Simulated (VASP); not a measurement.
# GaAs (P1) in VASP: single point with PBE

Aim: the single point of GaAs with PBE.

All numbers are computed with VASP 6.6.1; they aren't measurements. Logs are shortened: lines on timing, memory, paths and dates and some standing lists are left out, and cuts for length are marked.

**1. The cell of the first run**

The typed cell holds 8 atoms: a = 5.653 Å, b = 5.653 Å, c = 5.653 Å, α = 90.00°, β = 90.00°, γ = 90.00°.

**2. Single point, PBE**

File INCAR:

```
PREC     = Accurate       # precision mode
ENCUT    = 500            # plane-wave cutoff, eV
EDIFF    = 1E-6           # SCF threshold, eV
ISMEAR   = 0              # smearing method
SIGMA    = 0.01           # smearing width, eV
LREAL    = False          # projectors in reciprocal space
LASPH    = True           # aspherical terms in the spheres
NELM     = 120            # most SCF steps
ALGO     = Normal         # electronic algorithm
ISIF     = 2              # what is computed and relaxed
LWAVE    = False          # write WAVECAR
LCHARG   = False          # write CHGCAR
GGA      = PE             # functional
NBANDS   = 46             # bands
GGA_COMPAT= False
```

File KPOINTS:

```
Automatic mesh
0
Gamma
  1 1 1
```

File POSCAR:

```
GaAs
1.0
    5.6530000000      0.0000000000      0.0000000000
    0.0000000000      5.6530000000      0.0000000000
    0.0000000000      0.0000000000      5.6530000000
Ga As
4 4
Direct
    0.9935320100      0.0061460100      0.0046661000
    0.9956672400      0.4999192500      0.4991065100
    0.5026816400      0.0051074400      0.4928154900
    0.4916566000      0.5059395900      0.9988106700
    0.2546396600      0.2411923900      0.2490339100
    0.2539189800      0.7452018800      0.7578767100
    0.7571011400      0.2416962700      0.7416052700
    0.7507325800      0.7577684300      0.2478985400
```

Potentials or basis: VASP PAW PBE potentials, release 64 (Ga_d, As).

Run with:

```
> cat potpaw_PBE.64/Ga_d/POTCAR potpaw_PBE.64/As/POTCAR > POTCAR
> mpirun -np 1 vasp_gam > vasp.out
```

OUTCAR:

```text
PREC = Accurate
   ENCUT = 500
   EDIFF = 1E-6
   ISMEAR = 0
   LREAL = False
   LASPH = True
   NELM = 120
   ISIF = 2
   GGA = PE

 ion  position               nearest neighbor table
   1  0.994  0.006  0.005-   8 2.40   7 2.40   5 2.42   6 2.51
   2  0.996  0.500  0.499-   7 2.41   8 2.46   6 2.49   5 2.51
   3  0.503  0.005  0.493-   5 2.38   7 2.42   8 2.42   6 2.53
   4  0.492  0.506  0.999-   6 2.34   5 2.46   8 2.48   7 2.57
   5  0.255  0.241  0.249-   3 2.38   1 2.42   4 2.46   2 2.51
   6  0.254  0.745  0.758-   4 2.34   2 2.49   1 2.51   3 2.53
   7  0.757  0.242  0.742-   1 2.40   2 2.41   3 2.42   4 2.57
   8  0.751  0.758  0.248-   1 2.40   3 2.42   2 2.46   4 2.48

  LATTYP: Found a simple cubic cell.
 ALAT       =     5.6530000000

  Lattice vectors:

 A1 = (   5.6530000000,   0.0000000000,   0.0000000000)
 A2 = (   0.0000000000,   5.6530000000,   0.0000000000)
 A3 = (   0.0000000000,   0.0000000000,   5.6530000000)

Analysis of symmetry for initial positions (statically):
=====================================================================
 Subroutine PRICEL returns:
 Original cell was already a primitive cell.

 Routine SETGRP: Setting up the symmetry group for a
 simple cubic supercell.

 Subroutine GETGRP returns: Found  1 space group operations
 (whereof  1 operations were pure point group operations)
 out of a pool of 48 trial point group operations.

The static configuration has the point symmetry C_1 .

Analysis of symmetry for dynamics (positions and initial velocities):
=====================================================================
 Subroutine PRICEL returns:
 Original cell was already a primitive cell.

 Routine SETGRP: Setting up the symmetry group for a
 simple cubic supercell.

 Subroutine GETGRP returns: Found  1 space group operations
 (whereof  1 operations were pure point group operations)
 out of a pool of 48 trial point group operations.

The dynamic configuration has the point symmetry C_1 .

 Subroutine INISYM returns: Found  1 space group operations
 (whereof  1 operations are pure point group operations),
 and found     1 'primitive' translations

[... 82 lines left out ...]
   EDIFF  = 0.1E-05   stopping-criterion for ELM
   LREAL  =      F    real-space projection
   EDIFFG = 0.1E-04   stopping-criterion for IOM
   NSW    =      0    number of steps for IOM
   IBRION =     -1    ionic relax: 0-MD 1-quasi-New 2-CG
   NFREE  =      0    steps in history (QN), initial steepest desc. (CG)
   ISIF   =      2    stress and relaxation
   ISYM   =      2    0-nonsym 1-usesym 2-fastsym
   POTIM  = 0.5000    time-step for ionic-motion
   TEBEG  =    0.0;   TEEND  =   0.0 temperature during run
   PSTRESS=    0.0 pullay stress
   NELECT =      72.0000    total number of electrons
   NUPDOWN=      -1.0000    fix difference up-down
   EMIN   =  10.00;   EMAX   =-10.00  energy-range for DOS
   EFERMI =   0.00;   METHOD = LEGACY
   ISMEAR =     0;   SIGMA  =   0.01  broadening in eV -4-tet -1-fermi 0-gaus
   EFERMI_NEDOS =   21; number of points for ismear=-14 and -15
   IALGO  =     38    algorithm
   IMIX   =      4    mixing-type and parameters
     AMIX     =   0.40;   BMIX     =  1.00
     AMIX_MAG =   1.60;   BMIX_MAG =  1.00
  volume/ion in A,a.u.               =      22.58       152.39
  Fermi-wavevector in a.u.,A,eV,Ry     =   1.204777  2.276698 19.748689  1.451488
  Thomas-Fermi vector in A             =   2.340492
   LORBIT       =      0    0 simple, 1 ext, 2 COOP (PROOUT), +10 PAW based schemes
   GGA     = PE    functional components
   LHFCALC =     F    Hartree Fock is set to
   AEXX    =    0.0000 exact exchange contribution
   IVDW    =     0    specifies the selected vdW correction
   LEPSILON=     F    determine dielectric tensor
   LRPA    =     F    only Hartree local field effects (RPA)
 non-spin polarized calculation
 Gauss-broadening in eV      SIGMA  =   0.01
  energy-cutoff  :      500.00
  volume of cell :      180.65
 maximum number of plane-waves:      2313
 NGX is ok and might be reduce to    42
   NGX = 21   NGY = 21   NGZ = 21

 number of electron      71.9999970 magnetization

 Free energy of the ion-electron system (eV)
  ---------------------------------------------------
  ext. energy  EPLUGINS =         0.00000000
  ---------------------------------------------------
  free energy    TOTEN  =       -23.46954869 eV

  energy without entropy =      -23.46954869  energy(sigma->0) =      -23.46954869

 E-fermi :   4.5265     XC(G=0):  -9.3768

 val. band max:        4.4774895393   @ k =   0.0000   0.0000   0.0000
 cond. band min:       4.7280186075   @ k =   0.0000   0.0000   0.0000
 fundamental gap:      0.2505290682
 Fermi energy:         4.5265187975

 k-point     1 :       0.0000    0.0000    0.0000
  band No.  band energies     occupation
      1     -11.0417      2.00000
      2     -11.0371      2.00000
      3     -11.0304      2.00000
      4     -10.9446      2.00000
      5     -10.9409      2.00000
      6     -10.9392      2.00000
[... 38 lines left out ...]
     45       7.7572      0.00000
     46       7.9459      0.00000

------------------------ aborting loop because EDIFF is reached ----------------------------------------

  FORCE on cell =-STRESS in cart. coord.  units (eV):
  Direction    XX          YY          ZZ          XY          YZ          ZX
  --------------------------------------------------------------------------------------
  -------------------------------------------------------------------------------------
  Total       10.9332682     10.7426537     10.9505726     -0.4199452     -1.2561031      1.0699898
  in kB       96.9669260     95.2763702     97.1203979     -3.7244856    -11.1403520      9.4897171
  external PRESSURE =      96.4545647 kB  Pullay stress =       0.0000000 kB

 VOLUME and BASIS-vectors are now :
 -----------------------------------------------------------------------------
  energy-cutoff  :      500.00
  volume of cell :      180.65
      direct lattice vectors                 reciprocal lattice vectors
     5.653000000  0.000000000  0.000000000     0.176897223  0.000000000  0.000000000
     0.000000000  5.653000000  0.000000000     0.000000000  0.176897223  0.000000000
     0.000000000  0.000000000  5.653000000     0.000000000  0.000000000  0.176897223

 POSITION                                       TOTAL-FORCE (eV/Angst)
 -----------------------------------------------------------------------------------
      5.61644      0.03474      0.02638         0.537777     -0.367370     -0.334703
      5.62851      2.82604      2.82145         0.526984      0.040483      0.008839
      2.84166      0.02887      2.78589        -0.012891     -0.559065      0.549379
      2.77933      2.86008      5.64628         0.737012     -0.602488      0.172111
      1.43948      1.36346      1.40779        -0.350580      0.590851     -0.112820
      1.43540      4.21263      4.28428        -0.592157      0.562096     -0.326153
      4.27989      1.36631      4.19229        -0.451073      0.416730      0.101688
      4.24389      4.28366      1.40137        -0.395071     -0.081236     -0.058340
 -----------------------------------------------------------------------------------
    total drift:                               -0.002344     -0.000270     -0.000800

  FREE ENERGIE OF THE ION-ELECTRON SYSTEM (eV)
  ---------------------------------------------------
  free  energy   TOTEN  =       -23.4695486863 eV

  energy  without entropy=      -23.4695486863  energy(sigma->0) =      -23.46954869
```

Wall time 19 s (1 thread of Intel Xeon 6975P-C, shared host); peak memory 0.24 GiB.

What came out:

```
Free energy            : -23.4695 eV
Pressure               : 9.6 GPa
Largest force          : 0.967 eV/Å
Band gap on the k mesh : 0.25 eV
```

Forces in eV/Å, atoms in the order of the input:
```
Ga   0.538 -0.367 -0.335
Ga   0.527  0.040  0.009
Ga  -0.013 -0.559  0.549
Ga   0.737 -0.602  0.172
As  -0.351  0.591 -0.113
As  -0.592  0.562 -0.326
As  -0.451  0.417  0.102
As  -0.395 -0.081 -0.058
```

Caveat: the k points lie up to 1.11 Å⁻¹ apart.
